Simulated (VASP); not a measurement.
**KBr: vibrations by perturbation theory with PBEsol**

Crystal: KBr.

```xyz
2
Lattice="0.0000 3.2526 3.2526 3.2526 0.0000 3.2526 3.2526 3.2526 0.0000" Properties=species:S:1:pos:R:3 pbc="T T T"
K     0.0000    0.0000    0.0000
Br    3.2526    3.2526    3.2526
```

```yaml
Program: VASP 6.6.1
Task: vibrations by perturbation theory
Functional: PBEsol
Potentials_or_basis: VASP PAW PBE potentials, release 64 (K_sv, Br)
Cutoff: 500 eV
k_mesh: 6 × 6 × 6
Occupations: gaussian, width 0.01 eV
Spin: no spin polarisation
Dipole_correction: no
Further_INCAR_settings: ALGO = Normal; EDIFF = 1e-08; NBANDS = 15; IBRION = 8; NSW = 1
```

```json
{
 "Highest phonon frequency at Γ, LO-TO splitting left out": "119 cm⁻¹"
}
```

Phonon frequencies in cm⁻¹ (negative: imaginary):
| q point | frequencies |
| --- | --- |
| (0.000, 0.000, 0.000) | 0 0 0 119 119 119 |

Run time: 2.4 min on 1 thread of Intel(R) Xeon(R) Platinum 8259CL CPU @ 2.50GHz (Skylake/Cascade Lake) (shared host), peak memory 0.27 GiB.
